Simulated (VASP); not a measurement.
# CoSi2 (Fm-3m) in VASP: notebook

CoSi2 is run at these levels: PBEsol; tasks: single point.

Program: VASP 6.6.1. These are calculated values, not measurements. Logs are shortened: lines on timing, memory, paths and dates and some standing lists are left out, and cuts for length are marked.

**1. The cell of the first run**

It takes space group Fm-3m (No. 225, cubic). The conventional cell has a = 5.313 Å, b = 5.313 Å, c = 5.313 Å, α = 90.00°, β = 90.00°, γ = 90.00°. Co (site symmetry m-3m) has 8 Si at 2.30 Å within 3.0 Å. Si (site symmetry -43m) has 4 Co at 2.30 Å and 6 Si at 2.66 Å within 3.0 Å.

**2. Single point, PBEsol**

Input file INCAR:

```
  PREC = Accurate
  ENCUT = 520
  EDIFF = 1E-6
  ISMEAR = 0
  SIGMA = 0.15
  LREAL = False
  LASPH = True
  NELM = 60
  ALGO = Normal
  ISIF = 2
  LWAVE = False
  LCHARG = False
  GGA = PS
  NBANDS = 26
```

Input file KPOINTS:

```
regular mesh
0
Gamma
  10 10 6
```

Input file POSCAR:

```
CoSi2
1.0
    0.0000000000     -2.6562539695     -2.6562539695
    0.0000000000      2.6562539695     -2.6562539695
    5.3125079389      0.0000000000      0.0000000000
Co Si
2 4
Direct
    0.5000000000      0.5000000000      0.5000000000
    0.0000000000      0.0000000000      0.0000000000
    0.0000000000      0.5000000000      0.7500000000
    0.5000000000      0.0000000000      0.2500000000
    0.0000000000      0.5000000000      0.2500000000
    0.5000000000      0.0000000000      0.7500000000
```

Potentials or basis: VASP PAW PBE potentials, release 64 (Co, Si).

Run with:

```console
cat potpaw_PBE.64/Co/POTCAR potpaw_PBE.64/Si/POTCAR > POTCAR
mpirun -np 1 vasp_std > vasp.out
```

OUTCAR:

```text
PREC = Accurate
   ENCUT = 520
   EDIFF = 1E-6
   ISMEAR = 0
   LREAL = False
   LASPH = True
   NELM = 60
   ISIF = 2
   GGA = PS

 ion  position               nearest neighbor table
   1  0.500  0.500  0.500-   3 2.30   4 2.30   5 2.30   6 2.30   4 2.30   6 2.30   3 2.30   5 2.30

   2  0.000  0.000  0.000-   3 2.30   4 2.30   5 2.30   6 2.30   3 2.30   5 2.30   4 2.30   6 2.30

   3  0.000  0.500  0.750-   1 2.30   2 2.30   2 2.30   1 2.30   5 2.66   5 2.66   6 2.66   6 2.66
                             6 2.66   6 2.66
   4  0.500  0.000  0.250-   1 2.30   2 2.30   1 2.30   2 2.30   6 2.66   6 2.66   5 2.66   5 2.66
                             5 2.66   5 2.66
   5  0.000  0.500  0.250-   1 2.30   2 2.30   2 2.30   1 2.30   3 2.66   3 2.66   4 2.66   4 2.66
                             4 2.66   4 2.66
   6  0.500  0.000  0.750-   1 2.30   2 2.30   1 2.30   2 2.30   4 2.66   4 2.66   3 2.66   3 2.66
                             3 2.66   3 2.66

  LATTYP: Found a simple tetragonal cell.
 ALAT       =     3.7565103888
 C/A-ratio  =     1.4142135623

  Lattice vectors:

 A1 = (   0.0000000000,  -2.6562539695,  -2.6562539695)
 A2 = (   0.0000000000,   2.6562539695,  -2.6562539695)
 A3 = (   5.3125079389,   0.0000000000,   0.0000000000)

Analysis of symmetry for initial positions (statically):
=====================================================================
 Subroutine PRICEL returns following result:

  LATTYP: Found a face centered cubic cell.
 ALAT       =     5.3125079389

  Lattice vectors:

 A1 = (  -2.6562539694,   0.0000000000,   2.6562539695)
 A2 = (  -2.6562539694,  -2.6562539695,   0.0000000000)
 A3 = (   0.0000000000,  -2.6562539695,   2.6562539695)

   2 primitive cells build up your supercell.

 Routine SETGRP: Setting up the symmetry group for a
 simple tetragonal supercell.

 Subroutine GETGRP returns: Found 16 space group operations
 (whereof 16 operations were pure point group operations)
 out of a pool of 16 trial point group operations.

The static configuration has the point symmetry D_4h.

Analysis of symmetry for dynamics (positions and initial velocities):
=====================================================================
 Subroutine PRICEL returns following result:

  LATTYP: Found a face centered cubic cell.
 ALAT       =     5.3125079389

  Lattice vectors:

 A1 = (  -2.6562539694,   0.0000000000,   2.6562539695)
 A2 = (  -2.6562539694,  -2.6562539695,   0.0000000000)
 A3 = (   0.0000000000,  -2.6562539695,   2.6562539695)

   2 primitive cells build up your supercell.

 Routine SETGRP: Setting up the symmetry group for a
 simple tetragonal supercell.

 Subroutine GETGRP returns: Found 16 space group operations
 (whereof 16 operations were pure point group operations)
 out of a pool of 16 trial point group operations.

The dynamic configuration has the point symmetry D_4h.

 Subroutine INISYM returns: Found 16 space group operations
 (whereof 16 operations are pure point group operations),
 and found     2 'primitive' translations

----------------------------------------------------------------------------------------

                                     Primitive cell

  volume of cell :      37.4834

  direct lattice vectors                    reciprocal lattice vectors
    -2.656253969  0.000000000  2.656253970    -0.188235013  0.188235013  0.188235013
    -2.656253969 -2.656253970  0.000000000    -0.188235013 -0.188235013 -0.188235013
     0.000000000 -2.656253970  2.656253970     0.188235013 -0.188235013  0.188235013

  length of vectors
     3.756510389  3.756510389  3.756510389     0.326032606  0.326032606  0.326032606

  position of ions in fractional coordinates (direct lattice)
     0.000000000  1.000000000  0.000000000
     0.250000000  0.250000000  0.250000000
     0.750000000  0.750000000  0.750000000

  ion indices of the primitive-cell ions
   primitive index   ion index
                 1           1
                 2           3
                 3           5

----------------------------------------------------------------------------------------

 KPOINTS: regular mesh

Automatic generation of k-mesh.
 Grid dimensions read from file:
 generate k-points for:   10   10    6

 Generating k-lattice:

  Cartesian coordinates                     Fractional coordinates (reciprocal lattice)
     0.000000000 -0.018823501 -0.018823501     0.100000000  0.000000000  0.000000000
     0.000000000  0.018823501 -0.018823501     0.000000000  0.100000000  0.000000000
     0.031372502  0.000000000  0.000000000     0.000000000  0.000000000  0.166666667

  Length of vectors
     0.026620451  0.026620451  0.031372502

  Shift w.r.t. Gamma in fractional coordinates (k-lattice)
     0.000000000  0.000000000  0.000000000

 Subroutine IBZKPT returns following result:
 ===========================================

 Found     84 irreducible k-points:

 Following reciprocal coordinates:
            Coordinates               Weight
  0.000000  0.000000  0.000000      1.000000
  0.100000  0.000000  0.000000      4.000000
  0.200000  0.000000  0.000000      4.000000
  0.300000  0.000000  0.000000      4.000000
  0.400000  0.000000  0.000000      4.000000
  0.500000  0.000000  0.000000      2.000000
[... 16 lines left out ...]
  0.100000  0.000000  0.166667      8.000000
  0.200000  0.000000  0.166667      8.000000
 [... further k-points ...]
   k-points           NKPTS =     84   k-points in BZ     NKDIM =     84   number of bands    NBANDS=     26
   number of dos      NEDOS =    301   number of ions     NIONS =      6
   total plane-waves  NPLWV =  31360
   dimension x,y,z NGX =    28 NGY =   28 NGZ =   40
   dimension x,y,z NGXF=    56 NGYF=   56 NGZF=   80
   ions per type =               2   4
   NGX,Y,Z   is equivalent  to a cutoff of  12.39, 12.39, 12.52 a.u.
   NGXF,Y,Z  is equivalent  to a cutoff of  24.78, 24.78, 25.03 a.u.
 SYSTEM =  unknown system
   PREC   = accura    normal or accurate (medium, high low for compatibility)
   ISTART =      0    job   : 0-new  1-cont  2-samecut
   ICHARG =      2    charge: 1-file 2-atom 10-const
   ISPIN  =      1    spin polarized calculation?
   LNONCOLLINEAR =      F non collinear calculations
   LSORBIT =      F    spin-orbit coupling
   LASPH  =      T    aspherical Exc in radial PAW
   ENCUT  =  520.0 eV  38.22 Ry    6.18 a.u.   6.98  6.98  9.88*2*pi/ulx,y,z
   NELM   =     60;   NELMIN=  2; NELMDL= -5     # of ELM steps
   EDIFF  = 0.1E-05   stopping-criterion for ELM
   LREAL  =      F    real-space projection
   EDIFFG = 0.1E-04   stopping-criterion for IOM
   NSW    =      0    number of steps for IOM
   IBRION =     -1    ionic relax: 0-MD 1-quasi-New 2-CG
   NFREE  =      0    steps in history (QN), initial steepest desc. (CG)
   ISIF   =      2    stress and relaxation
   ISYM   =      2    0-nonsym 1-usesym 2-fastsym
   POTIM  = 0.5000    time-step for ionic-motion
   TEBEG  =    0.0;   TEEND  =   0.0 temperature during run
   PSTRESS=    0.0 pullay stress
   NELECT =      34.0000    total number of electrons
   NUPDOWN=      -1.0000    fix difference up-down
   EMIN   =  10.00;   EMAX   =-10.00  energy-range for DOS
   EFERMI =   0.00;   METHOD = LEGACY
   ISMEAR =     0;   SIGMA  =   0.15  broadening in eV -4-tet -1-fermi 0-gaus
   EFERMI_NEDOS =   21; number of points for ismear=-14 and -15
   IALGO  =     38    algorithm
   IMIX   =      4    mixing-type and parameters
     AMIX     =   0.40;   BMIX     =  1.00
     AMIX_MAG =   1.60;   BMIX_MAG =  1.00
  volume/ion in A,a.u.               =      12.49        84.32
  Fermi-wavevector in a.u.,A,eV,Ry     =   1.257800  2.376897 21.525240  1.582060
  Thomas-Fermi vector in A             =   2.391441
   LORBIT       =      0    0 simple, 1 ext, 2 COOP (PROOUT), +10 PAW based schemes
   GGA     = PS    functional components
   LHFCALC =     F    Hartree Fock is set to
   AEXX    =    0.0000 exact exchange contribution
   IVDW    =     0    specifies the selected vdW correction
   LEPSILON=     F    determine dielectric tensor
   LRPA    =     F    only Hartree local field effects (RPA)
 non-spin polarized calculation
 Gauss-broadening in eV      SIGMA  =   0.15
  energy-cutoff  :      520.00
  volume of cell :       74.97
 maximum number of plane-waves:      2072
 NGX is ok and might be reduce to    28

 number of electron      33.9999993 magnetization

 Free energy of the ion-electron system (eV)
  ---------------------------------------------------
  ext. energy  EPLUGINS =         0.00000000
  ---------------------------------------------------
  free energy    TOTEN  =       -41.97880347 eV

  energy without entropy =      -41.95818737  energy(sigma->0) =      -41.96849542

 E-fermi :  10.3126     XC(G=0): -11.9679

 val. band max:       10.3075991800   @ k =   0.3000   0.0000   0.0000
 cond. band min:      10.3183242071   @ k =   0.2000   0.2000   0.1667
 fundamental gap:      0.0107250271
 Fermi energy:        10.3126058741

 k-point     1 :       0.0000    0.0000    0.0000
  band No.  band energies     occupation
      1      -2.9806      2.00000
      2       1.2107      2.00000
      3       2.9685      2.00000
      4       3.8367      2.00000
      5       6.1348      2.00000
      6       6.1374      2.00000
[... 18 lines left out ...]
     25      16.0932      0.00000
     26      16.0934      0.00000

 k-point     2 :       0.1000    0.0000    0.0000
  band No.  band energies     occupation
      1      -2.8773      2.00000
      2       1.2894      2.00000
      3       3.0648      2.00000
      4       3.5480      2.00000
      5       5.9146      2.00000
      6       6.1369      2.00000
[... 18 lines left out ...]
     25      15.5753      0.00000
     26      15.6624      0.00000

 k-point     3 :       0.2000    0.0000    0.0000
  band No.  band energies     occupation
      1      -2.5692      2.00000
      2       1.5238      2.00000
      3       2.7090      2.00000
      4       3.3779      2.00000
      5       5.3436      2.00000
      6       6.1114      2.00000
[... 18 lines left out ...]
     25      15.9576      0.00000
     26      16.5321      0.00000

 k-point     4 :       0.3000    0.0000    0.0000
  band No.  band energies     occupation
      1      -2.0616      2.00000
      2       1.6285      2.00000
      3       1.9083      2.00000
      4       3.8420      2.00000
      5       4.6001      2.00000
      6       5.9700      2.00000
[... 18 lines left out ...]
     25      16.2174      0.00000
     26      16.6515      0.00000

 k-point     5 :       0.4000    0.0000    0.0000
  band No.  band energies     occupation
      1      -1.3645      2.00000
      2       0.5213      2.00000
      3       2.4327      2.00000
      4       3.8178      2.00000
      5       4.4368      2.00000
      6       5.6220      2.00000
[... 18 lines left out ...]
     25      16.5357      0.00000
     26      17.2758      0.00000

 k-point     6 :       0.5000    0.0000    0.0000
  band No.  band energies     occupation
      1      -0.4942      2.00000
      2      -0.4942      2.00000
      3       3.0790      2.00000
      4       3.0790      2.00000
      5       5.0730      2.00000
      6       5.0730      2.00000
[... 427 lines left out ...]
 k-point    21 :       0.5000    0.5000    0.0000
  band No.  band energies     occupation
      1       1.2097      2.00000
      2       1.2097      2.00000
      3       2.9697      2.00000
      4       2.9697      2.00000
      5       3.8384      2.00000
      6       3.8384      2.00000
[... 18 lines left out ...]
     25      20.1721      0.00000
     26      20.1722      0.00000

 k-point    22 :       0.0000    0.0000    0.1667
  band No.  band energies     occupation
      1      -2.8372      2.00000
      2       0.3874      2.00000
      3       3.9457      2.00000
      4       3.9578      2.00000
      5       5.8987      2.00000
      6       6.1446      2.00000
[... 18 lines left out ...]
     25      15.4907      0.00000
     26      16.2572      0.00000

 k-point    23 :       0.1000    0.0000    0.1667
  band No.  band energies     occupation
      1      -2.7344      2.00000
      2       0.4756      2.00000
      3       3.6524      2.00000
      4       4.0431      2.00000
      5       5.6024      2.00000
      6       6.1945      2.00000
[... 18 lines left out ...]
     25      15.8597      0.00000
     26      15.8967      0.00000

 k-point    24 :       0.2000    0.0000    0.1667
  band No.  band energies     occupation
      1      -2.4277      2.00000
      2       0.7361      2.00000
      3       2.8405      2.00000
      4       4.2916      2.00000
      5       4.9682      2.00000
      6       6.2905      2.00000
[... 18 lines left out ...]
     25      16.0395      0.00000
     26      16.3379      0.00000

 [... further k-points ...]

------------------------ aborting loop because EDIFF is reached ----------------------------------------

  FORCE on cell =-STRESS in cart. coord.  units (eV):
  Direction    XX          YY          ZZ          XY          YZ          ZX
  --------------------------------------------------------------------------------------
  -------------------------------------------------------------------------------------
  Total        0.0527303      0.0468335      0.0468335      0.0000000      0.0000000      0.0000000
  in kB        1.1269443      1.0009178      1.0009178      0.0000000      0.0000000      0.0000000
  external PRESSURE =       1.0429266 kB  Pullay stress =       0.0000000 kB

 VOLUME and BASIS-vectors are now :
 -----------------------------------------------------------------------------
  energy-cutoff  :      520.00
  volume of cell :       74.97
      direct lattice vectors                 reciprocal lattice vectors
     0.000000000 -2.656253969 -2.656253969     0.000000000 -0.188235013 -0.188235013
     0.000000000  2.656253969 -2.656253969     0.000000000  0.188235013 -0.188235013
     5.312507939  0.000000000  0.000000000     0.188235013  0.000000000  0.000000000

 POSITION                                       TOTAL-FORCE (eV/Angst)
 -----------------------------------------------------------------------------------
      2.65625      0.00000     -2.65625        -0.000000      0.000000     -0.000000
      0.00000      0.00000      0.00000         0.000000     -0.000000      0.000000
      3.98438      1.32813     -1.32813         0.000000     -0.000000      0.000000
      1.32813     -1.32813     -1.32813         0.000000     -0.000000      0.000000
      1.32813      1.32813     -1.32813         0.000000     -0.000000      0.000000
      3.98438     -1.32813     -1.32813         0.000000     -0.000000      0.000000
 -----------------------------------------------------------------------------------
    total drift:                                0.000000      0.000000     -0.000000

  FREE ENERGIE OF THE ION-ELECTRON SYSTEM (eV)
  ---------------------------------------------------
  free  energy   TOTEN  =       -41.9788034716 eV

  energy  without entropy=      -41.9581873679  energy(sigma->0) =      -41.96849542
```

Wall time 1.9 min (1 thread of AMD EPYC 7R43 (Zen 3), shared host); peak memory 0.23 GiB.

What came out:

| Quantity | Value |
| --- | --- |
| Free energy | -41.9788 eV |
| Pressure | 0.1 GPa |
| Band gap on the k mesh | zero (bands 17 and 18 overlap by 3.18 eV) |

Caveat: the PAW data sets were made with another functional, which shifts forces and pressure a little; the run has no spin polarisation. Spin polarisation is off, so any magnetic state and its effect on volume and gap are missing.

**3. Single point, PBEsol**

This run uses another cell than the first one: it holds 3 atoms, not 6.

Input file INCAR:

```
PREC = Accurate
ENCUT = 520
EDIFF = 1E-6
ISMEAR = 0
SIGMA = 0.15
LREAL = F
LASPH = T
NELM = 60
ALGO = Normal
ISIF = 2
LWAVE = F
LCHARG = F
GGA = PS
NBANDS = 16
```

Input file KPOINTS:

```
Automatic mesh
0
Gamma
  16 16 16
```

Input file POSCAR:

```
CoSi2
1.0
    0.0000000000      2.6562539720      2.6562539720
    2.6562539720      0.0000000000      2.6562539720
    2.6562539720      2.6562539720      0.0000000000
Co Si
1 2
Direct
    0.0000000000      0.0000000000      0.0000000000
    0.2500000000      0.2500000000      0.2500000000
    0.7500000000      0.7500000000      0.7500000000
```

Potentials or basis: VASP PAW PBE potentials, release 64 (Co, Si).

Run with:

```console
cat potpaw_PBE.64/Co/POTCAR potpaw_PBE.64/Si/POTCAR > POTCAR
mpirun -np 1 vasp_std > vasp.out
```

It took 2.5 min on 1 thread of Intel Xeon 8259CL, shared host; peak memory 0.22 GiB.

The run converged. Its results:

| Item | Value |
| --- | --- |
| Free energy | -20.9873 eV |
| Pressure | 0.0 GPa |
| Band gap on the k mesh | zero (an odd number of electrons rules out a gap without spin polarisation) |

Levels at points of the mesh, in eV from the Fermi level:
```
           k point  band 7  band 8  band 9  band 10  band 11  band 12
(0.00, 0.00, 0.00)    1.05    3.45    3.45     3.45     3.54     3.54
(0.50, 0.00, 0.00)   -1.69   -0.46   -0.46     2.75     3.51     3.51
(0.50, 0.50, 0.00)   -2.03   -1.99   -1.37     1.70     2.90     8.63
```

Caveat: the PAW data sets were made with another functional, which shifts forces and pressure a little; the run has no spin polarisation.
